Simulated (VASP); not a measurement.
# HfOs3 (Pm-3m) in VASP: single point with LDA

Aim: the single point of HfOs3 with LDA.

All numbers are computed with VASP 6.6.1; they aren't measurements. Logs are shortened: lines on timing, memory, paths and dates and some standing lists are left out, and cuts for length are marked.

### Step 1. The cell of the first run

Symmetry: Pm-3m, No. 221, cubic system. The conventional cell has a = 3.840 Å, b = 3.840 Å, c = 3.840 Å, α = 90.00°, β = 90.00°, γ = 90.00°. Hf (site symmetry m-3m) has 12 Os at 2.72 Å within 3.6 Å. Within 3.6 Å of Os (site symmetry 4/mmm) lie 4 Hf at 2.72 Å and 8 Os at 2.72 Å.

### Step 2. Single point, LDA

Contents of INCAR:

```
SYSTEM = HfOs3
ALGO = Normal
EDIFF = 1E-6
ENCUT = 600
GGA = CA
GGA_COMPAT = .False.
ISIF = 2
ISMEAR = -1
LASPH = .True.
LCHARG = .True.
LELF = .True.
LREAL = .False.
LVHAR = .True.
LWAVE = .False.
NBANDS = 25
NELM = 120
PREC = Accurate
SIGMA = 0.05
```

Contents of KPOINTS:

```
k-points
0
Gamma
  5 5 5
  0 0 0
```

Contents of POSCAR:

```
HfOs3
1.0
    3.8396780009      0.0000000000      0.0000000000
    0.0000000000      3.8396780009      0.0000000000
    0.0000000000      0.0000000000      3.8396780009
Hf Os
1 3
Direct
    0.0000000000      0.0000000000      0.0000000000
    0.5000000000      0.5000000000      0.0000000000
    0.5000000000      0.0000000000      0.5000000000
    0.0000000000      0.5000000000      0.5000000000
```

Potentials or basis: VASP PAW LDA potentials, release 64 (Hf_pv, Os).

The run is started by

```console
> cat potpaw_LDA.64/Hf_pv/POTCAR potpaw_LDA.64/Os/POTCAR > POTCAR
> mpirun -np 1 vasp_std > vasp.out
```

OUTCAR:

```text
SYSTEM = HfOs3
   EDIFF = 1E-6
   ENCUT = 600
   GGA = CA
   ISIF = 2
   ISMEAR = -1
   LASPH = .True.
   LREAL = .False.
   NELM = 120
   PREC = Accurate

 ion  position               nearest neighbor table
   1  0.000  0.000  0.000-   2 2.72   3 2.72   4 2.72   3 2.72   4 2.72   2 2.72   4 2.72   4 2.72
                             2 2.72   3 2.72   3 2.72   2 2.72
   2  0.500  0.500  0.000-   1 2.72   3 2.72   4 2.72   3 2.72   4 2.72   1 2.72   3 2.72   3 2.72
                             1 2.72   4 2.72   4 2.72   1 2.72
   3  0.500  0.000  0.500-   1 2.72   2 2.72   4 2.72   1 2.72   2 2.72   2 2.72   4 2.72   2 2.72
                             1 2.72   4 2.72   1 2.72   4 2.72
   4  0.000  0.500  0.500-   1 2.72   2 2.72   3 2.72   1 2.72   2 2.72   1 2.72   3 2.72   1 2.72
                             2 2.72   3 2.72   2 2.72   3 2.72

  LATTYP: Found a simple cubic cell.
 ALAT       =     3.8396780009

  Lattice vectors:

 A1 = (   3.8396780009,   0.0000000000,   0.0000000000)
 A2 = (   0.0000000000,   3.8396780009,   0.0000000000)
 A3 = (   0.0000000000,   0.0000000000,   3.8396780009)

Analysis of symmetry for initial positions (statically):
=====================================================================
 Subroutine PRICEL returns:
 Original cell was already a primitive cell.

 Routine SETGRP: Setting up the symmetry group for a
 simple cubic supercell.

 Subroutine GETGRP returns: Found 48 space group operations
 (whereof 48 operations were pure point group operations)
 out of a pool of 48 trial point group operations.

The static configuration has the point symmetry O_h .

Analysis of symmetry for dynamics (positions and initial velocities):
=====================================================================
 Subroutine PRICEL returns:
 Original cell was already a primitive cell.

 Routine SETGRP: Setting up the symmetry group for a
 simple cubic supercell.

 Subroutine GETGRP returns: Found 48 space group operations
 (whereof 48 operations were pure point group operations)
 out of a pool of 48 trial point group operations.

The dynamic configuration has the point symmetry O_h .

 Subroutine INISYM returns: Found 48 space group operations
 (whereof 48 operations are pure point group operations),
 and found     1 'primitive' translations

----------------------------------------------------------------------------------------

                                     Primitive cell

  volume of cell :      56.6089

  direct lattice vectors                    reciprocal lattice vectors
     3.839678001  0.000000000  0.000000000     0.260438505  0.000000000  0.000000000
     0.000000000  3.839678001  0.000000000     0.000000000  0.260438505  0.000000000
     0.000000000  0.000000000  3.839678001     0.000000000  0.000000000  0.260438505

  length of vectors
     3.839678001  3.839678001  3.839678001     0.260438505  0.260438505  0.260438505

  position of ions in fractional coordinates (direct lattice)
     0.000000000  0.000000000  0.000000000
     0.500000000  0.500000000  0.000000000
     0.500000000  0.000000000  0.500000000
     0.000000000  0.500000000  0.500000000

  ion indices of the primitive-cell ions
   primitive index   ion index
                 1           1
                 2           2
                 3           3
                 4           4

----------------------------------------------------------------------------------------

 KPOINTS: k-points

Automatic generation of k-mesh.
 Grid dimensions read from file:
 generate k-points for:    5    5    5

 Generating k-lattice:

  Cartesian coordinates                     Fractional coordinates (reciprocal lattice)
     0.052087701  0.000000000  0.000000000     0.200000000  0.000000000  0.000000000
     0.000000000  0.052087701  0.000000000     0.000000000  0.200000000  0.000000000
     0.000000000  0.000000000  0.052087701     0.000000000  0.000000000  0.200000000

  Length of vectors
     0.052087701  0.052087701  0.052087701

  Shift w.r.t. Gamma in fractional coordinates (k-lattice)
     0.000000000  0.000000000  0.000000000

 Subroutine IBZKPT returns following result:
 ===========================================

 Found     10 irreducible k-points:

 Following reciprocal coordinates:
            Coordinates               Weight
  0.000000  0.000000  0.000000      1.000000
  0.200000  0.000000  0.000000      6.000000
  0.400000  0.000000  0.000000      6.000000
  0.200000  0.200000  0.000000     12.000000
  0.400000  0.200000  0.000000     24.000000
  0.400000  0.400000  0.000000     12.000000
  0.200000  0.200000  0.200000      8.000000
  0.400000  0.200000  0.200000     24.000000
  0.400000  0.400000  0.200000     24.000000
  0.400000  0.400000  0.400000      8.000000
   k-points           NKPTS =     10   k-points in BZ     NKDIM =     10   number of bands    NBANDS=     25
   number of dos      NEDOS =    301   number of ions     NIONS =      4
   total plane-waves  NPLWV =  32768
   dimension x,y,z NGX =    32 NGY =   32 NGZ =   32
   dimension x,y,z NGXF=    64 NGYF=   64 NGZF=   64
   ions per type =               1   3
   NGX,Y,Z   is equivalent  to a cutoff of  13.85, 13.85, 13.85 a.u.
   NGXF,Y,Z  is equivalent  to a cutoff of  27.71, 27.71, 27.71 a.u.
 SYSTEM =  HfOs3
   PREC   = accura    normal or accurate (medium, high low for compatibility)
   ISTART =      0    job   : 0-new  1-cont  2-samecut
   ICHARG =      2    charge: 1-file 2-atom 10-const
   ISPIN  =      1    spin polarized calculation?
   LNONCOLLINEAR =      F non collinear calculations
   LSORBIT =      F    spin-orbit coupling
   LASPH  =      T    aspherical Exc in radial PAW
   ENCUT  =  600.0 eV  44.10 Ry    6.64 a.u.   7.67  7.67  7.67*2*pi/ulx,y,z
   NELM   =    120;   NELMIN=  2; NELMDL= -5     # of ELM steps
   EDIFF  = 0.1E-05   stopping-criterion for ELM
   LREAL  =      F    real-space projection
   EDIFFG = 0.1E-04   stopping-criterion for IOM
   NSW    =      0    number of steps for IOM
   IBRION =     -1    ionic relax: 0-MD 1-quasi-New 2-CG
   NFREE  =      0    steps in history (QN), initial steepest desc. (CG)
   ISIF   =      2    stress and relaxation
   ISYM   =      2    0-nonsym 1-usesym 2-fastsym
   POTIM  = 0.5000    time-step for ionic-motion
   TEBEG  =    0.0;   TEEND  =   0.0 temperature during run
   PSTRESS=    0.0 pullay stress
   NELECT =      34.0000    total number of electrons
   NUPDOWN=      -1.0000    fix difference up-down
   EMIN   =  10.00;   EMAX   =-10.00  energy-range for DOS
   EFERMI =   0.00;   METHOD = LEGACY
   ISMEAR =    -1;   SIGMA  =   0.05  broadening in eV -4-tet -1-fermi 0-gaus
   EFERMI_NEDOS =   21; number of points for ismear=-14 and -15
   IALGO  =     38    algorithm
   IMIX   =      4    mixing-type and parameters
     AMIX     =   0.40;   BMIX     =  1.00
     AMIX_MAG =   1.60;   BMIX_MAG =  1.00
  volume/ion in A,a.u.               =      14.15        95.50
  Fermi-wavevector in a.u.,A,eV,Ry     =   1.381252  2.610188 25.957981  1.907858
  Thomas-Fermi vector in A             =   2.506054
   LORBIT       =      0    0 simple, 1 ext, 2 COOP (PROOUT), +10 PAW based schemes
   GGA     = CA    functional components
   LHFCALC =     F    Hartree Fock is set to
   AEXX    =    0.0000 exact exchange contribution
   IVDW    =     0    specifies the selected vdW correction
   LEPSILON=     F    determine dielectric tensor
   LRPA    =     F    only Hartree local field effects (RPA)
 non-spin polarized calculation
  energy-cutoff  :      600.00
  volume of cell :       56.61
 maximum number of plane-waves:      1908
 NGX is ok and might be reduce to    32

 number of electron      33.9999999 magnetization

 Free energy of the ion-electron system (eV)
  ---------------------------------------------------
  ext. energy  EPLUGINS =         0.00000000
  ---------------------------------------------------
  free energy    TOTEN  =       -48.85209072 eV

  energy without entropy =      -48.80534466  energy(sigma->0) =      -48.82871769

 E-fermi :   8.5314     XC(G=0): -13.9976

 val. band max:        8.5061975813   @ k =   0.4000   0.4000   0.0000
 cond. band min:       8.5403051862   @ k =   0.2000   0.2000   0.0000
 fundamental gap:      0.0341076049
 Fermi energy:         8.5314244467

 k-point     1 :       0.0000    0.0000    0.0000
  band No.  band energies     occupation
      1     -20.7056      2.00000
      2     -20.7056      2.00000
      3     -20.7056      2.00000
      4      -1.2787      2.00000
      5       1.6939      2.00000
      6       1.8515      2.00000
[... 17 lines left out ...]
     24      14.6501      0.00000
     25      16.6034      0.00000

 k-point     2 :       0.2000    0.0000    0.0000
  band No.  band energies     occupation
      1     -20.7552      2.00000
      2     -20.7156      2.00000
      3     -20.7156      2.00000
      4      -0.6243      2.00000
      5       2.0651      2.00000
      6       2.2876      2.00000
[... 17 lines left out ...]
     24      14.1114      0.00000
     25      16.5135      0.00000

 k-point     3 :       0.4000    0.0000    0.0000
  band No.  band energies     occupation
      1     -20.8341      2.00000
      2     -20.7318      2.00000
      3     -20.7318      2.00000
      4       1.0143      2.00000
      5       2.4368      2.00000
      6       3.2810      2.00000
[... 17 lines left out ...]
     24      13.3939      0.00000
     25      16.4125      0.00000

 k-point     4 :       0.2000    0.2000    0.0000
  band No.  band energies     occupation
      1     -20.7726      2.00000
      2     -20.7396      2.00000
      3     -20.7253      2.00000
      4      -0.0340      2.00000
      5       2.5016      2.00000
      6       2.6705      2.00000
[... 17 lines left out ...]
     24      14.3981      0.00000
     25      14.8661      0.00000

 k-point     5 :       0.4000    0.2000    0.0000
  band No.  band energies     occupation
      1     -20.8223      2.00000
      2     -20.7561      2.00000
      3     -20.7410      2.00000
      4       1.4751      2.00000
      5       2.9542      2.00000
      6       3.5379      2.00000
[... 17 lines left out ...]
     24      13.5128      0.00000
     25      14.5601      0.00000

 k-point     6 :       0.4000    0.4000    0.0000
  band No.  band energies     occupation
      1     -20.8052      2.00000
      2     -20.7928      2.00000
      3     -20.7558      2.00000
      4       2.6242      2.00000
      5       3.9004      2.00000
      6       3.9542      2.00000
[... 17 lines left out ...]
     24      13.1007      0.00000
     25      13.7392      0.00000

 k-point     7 :       0.2000    0.2000    0.2000
  band No.  band energies     occupation
      1     -20.7894      2.00000
      2     -20.7405      2.00000
      3     -20.7405      2.00000
      4       0.4353      2.00000
      5       2.7605      2.00000
      6       2.8753      2.00000
[... 17 lines left out ...]
     24      13.7778      0.00000
     25      16.7035      0.00000

 k-point     8 :       0.4000    0.2000    0.2000
  band No.  band energies     occupation
      1     -20.8124      2.00000
      2     -20.7688      2.00000
      3     -20.7419      2.00000
      4       1.6256      2.00000
      5       2.8928      2.00000
      6       3.6280      2.00000
[... 17 lines left out ...]
     24      13.4635      0.00000
     25      14.4197      0.00000

 k-point     9 :       0.4000    0.4000    0.2000
  band No.  band energies     occupation
      1     -20.7966      2.00000
      2     -20.7791      2.00000
      3     -20.7535      2.00000
      4       2.0962      2.00000
      5       2.8673      2.00000
      6       3.0197      2.00000
[... 17 lines left out ...]
     24      13.4555      0.00000
     25      14.2282      0.00000

 k-point    10 :       0.4000    0.4000    0.4000
  band No.  band energies     occupation
      1     -20.7753      2.00000
      2     -20.7570      2.00000
      3     -20.7570      2.00000
      4       1.7183      2.00000
      5       2.0724      2.00000
      6       2.0724      2.00000
[... 17 lines left out ...]
     24      13.7761      0.00000
     25      14.7411      0.00000

------------------------ aborting loop because EDIFF is reached ----------------------------------------

  FORCE on cell =-STRESS in cart. coord.  units (eV):
  Direction    XX          YY          ZZ          XY          YZ          ZX
  --------------------------------------------------------------------------------------
  -------------------------------------------------------------------------------------
  Total        7.2231574      7.2231574      7.2231574     -0.0000000     -0.0000000     -0.0000000
  in kB      204.4340567    204.4340567    204.4340567     -0.0000000     -0.0000000     -0.0000000
  external PRESSURE =     204.4340567 kB  Pullay stress =       0.0000000 kB

 VOLUME and BASIS-vectors are now :
 -----------------------------------------------------------------------------
  energy-cutoff  :      600.00
  volume of cell :       56.61
      direct lattice vectors                 reciprocal lattice vectors
     3.839678001  0.000000000  0.000000000     0.260438505  0.000000000  0.000000000
     0.000000000  3.839678001  0.000000000     0.000000000  0.260438505  0.000000000
     0.000000000  0.000000000  3.839678001     0.000000000  0.000000000  0.260438505

 POSITION                                       TOTAL-FORCE (eV/Angst)
 -----------------------------------------------------------------------------------
      0.00000      0.00000      0.00000         0.000000      0.000000      0.000000
      1.91984      1.91984      0.00000         0.000000      0.000000      0.000000
      1.91984      0.00000      1.91984         0.000000      0.000000      0.000000
      0.00000      1.91984      1.91984         0.000000      0.000000      0.000000
 -----------------------------------------------------------------------------------
    total drift:                                0.000000     -0.000000     -0.000000

  FREE ENERGIE OF THE ION-ELECTRON SYSTEM (eV)
  ---------------------------------------------------
  free  energy   TOTEN  =       -48.8520907243 eV

  energy  without entropy=      -48.8053446639  energy(sigma->0) =      -48.82871769
```

It took 16 s on 1 thread of Intel Xeon 8481C, shared host; peak memory 0.16 GiB.

Results:

```yaml
Free_energy: -48.8521 eV
Pressure: 20.4 GPa
Band_gap_on_the_k_mesh: zero (bands 17 and 18 overlap by 3.83 eV)
```

Levels at points of the mesh, in eV from the Fermi level:
```tsv
k point	band 13	band 14	band 15	band 16	band 17	band 18	band 19	band 20
(0.00, 0.00, 0.00)	-1.74	1.09	1.09	2.91	3.62	3.62	3.62	3.69
```

Caveat: the cell stands under pressure; spin-orbit coupling is left out, which moves the levels of the heavy elements.

The gap in the log of VASP goes by the Fermi energy; the results here count the filled bands.